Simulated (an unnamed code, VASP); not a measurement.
**Two plane-wave programs on Si3BTe2**

INCAR

```
PREC = Accurate
ENCUT = 600
EDIFF = 1E-6
ISMEAR = 0
SIGMA = 0.1
LREAL = False
LASPH = True
NELM = 60
ALGO = Normal
ISIF = 3
LWAVE = False
LCHARG = False
GGA = PE
IBRION = 2
NSW = 90
EDIFFG = -0.04
```

File KPOINTS:

```
regular mesh
0
Gamma
  4 4 2
```

POSCAR

```
Si3BTe2
1.0
    4.0802221500      0.0000000000      0.0000000000
    0.0000000000      4.0802221500      0.0000000000
    0.0000000000      0.0000000000      8.1891622200
Si B Te
3 1 2
Direct
    0.5000000000      0.5000000000      0.7713942600
    0.5000000000      0.5000000000      0.2286057400
    0.0000000000      0.0000000000      0.5000000000
    0.0000000000      0.0000000000      0.0000000000
    0.5000000000      0.5000000000      0.5000000000
    0.5000000000      0.5000000000      0.0000000000
```

Input for the unnamed code:

```yaml
crystal:
  lattice:
    - [4.08022215, 0.0, 0.0]
    - [0.0, 4.08022215, 0.0]
    - [0.0, 0.0, 8.18916222]
  atoms:
    - { symbol: Si, position: [0.5, 0.5, 0.77139426] }
    - { symbol: Si, position: [0.5, 0.5, 0.22860574] }
    - { symbol: Si, position: [0.0, 0.0, 0.5] }
    - { symbol: B, position: [0.0, 0.0, 0.0] }
    - { symbol: Te, position: [0.5, 0.5, 0.5] }
    - { symbol: Te, position: [0.5, 0.5, 0.0] }
basis:
  ecutwfc: 420
kpoints:
  mp_grid: { grid: [4, 4, 2] }
hamiltonian:
  xc: pbe
scf:
  occupations: { method: gaussian, width: 0.1 }
  lower_state_search: "off"
output:
  forces: true
  stress: true
  eigenvalues: true
relax:
  adjacent_minimum: "off"
  f_tol: 0.04
  max_steps: 70
  cell: { stress_tol: 0.4 }
```

Alike in both runs: task relaxation of cell and atoms; functional PBE; k mesh 4 × 4 × 2; occupations gaussian, width 0.1 eV; no spin polarisation.

|  | VASP | unnamed code |
| --- | --- | --- |
| version | VASP 6.6.1 | unnamed code |
| potentials or method | VASP PAW PBE potentials, release 64 (Si, B, Te) | scalar-relativistic, plane waves, PAW |
| plane-wave cutoff (eV) | 600 | 420 |
| valence electrons in the cell | 27 | 47 |

```tsv
	VASP	unnamed code	unnamed code less VASP
gap on the k mesh at the Fermi level, each at its own relaxed structure (eV)	none	none	-
relaxed volume (Å³/atom)	25.62	25.56	-0.055
relaxed length of the cell vector where the two differ most in proportion (Å)	3.738	3.731	-0.0063
```

A gap of «none» marks a metal or a gap that the smearing closes. VASP's potentials hold 27 valence electrons a cell and the unnamed code's 47, so a difference there can come from the potentials and not from the codes.

The k mesh is coarse, so the values compare programs but aren't converged. Spin-orbit coupling is off throughout.

Time and hardware:

- unnamed code: 36 s of wall time on 1 thread of an Intel Xeon 6975P-C (Granite Rapids), started by `dft run input.yaml --threads 1 --pin off --max-ram 2560MiB --backend cpu --events-out ev --progress --plain --runs-dir out`.

Each time is that of a single run on a host shared with other jobs, which can slow it. The unnamed code's time covers its whole relaxation, of 15 steps. The unnamed code was a development build.
